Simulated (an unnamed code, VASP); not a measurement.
# Two plane-wave programs on GaSb2

```
Ga Sb
1.0
     3.44502    0.00000    0.00000
    -1.72251    2.98348    0.00000
     0.00000    0.00000   13.39973
Ga Sb
2 4
Direct
  0.33333 0.66667 0.25000
  0.66667 0.33333 0.75000
  0.33333 0.66667 0.62750
  0.66667 0.33333 0.12750
  0.33333 0.66667 0.87250
  0.66667 0.33333 0.37250
```

Alike in both runs: task single point; functional PBE; k mesh 6 × 6 × 2; occupations gaussian, width 0.1 eV; no spin polarisation.

```csv
,VASP,unnamed code
version,VASP 6.6.1,unnamed code
potentials or method,"VASP PAW PBE potentials, release 64 (Ga_d, Sb)","scalar-relativistic, plane waves, PAW"
plane-wave cutoff (eV),500,420
valence electrons in the cell,46,86
```

The unnamed code gave:

| Item | Value |
| --- | --- |
| gap on the k mesh at the Fermi level (eV) | none |
| pressure (GPa) | 20.7 |
| traceless stress, the component that is largest in VASP (GPa) | -0.66 |
| rms of the force components (eV/Å) | 1.260 |

Question: Estimate VASP's values.

Answer: gap on the k mesh at the Fermi level (eV): none; pressure (GPa): 20.9; traceless stress, the component that is largest in VASP (GPa): -0.47; rms of the force components (eV/Å): 1.289.

Atom by atom the forces differ by 0.029 eV/Å (rms over components). A gap of «none» marks a metal or a gap that the smearing closes. The functional is the same, so the differences come from potentials, cutoffs and numerics. VASP's potentials hold 46 valence electrons a cell and the unnamed code's 86, so a difference there can come from the potentials and not from the codes.

Spin-orbit coupling is off throughout.

Run times:

- unnamed code: 4.7 s of wall time on 1 thread of an Intel Xeon Platinum 8375C (Ice Lake), started by `dft run input.yaml --threads 1 --pin off --max-ram 2560MiB --backend cpu --events-out ev --progress --plain --runs-dir out`.

Each run was timed once on a shared host, so it is rough. A time includes anything else that the run computed. The unnamed code was a development build.
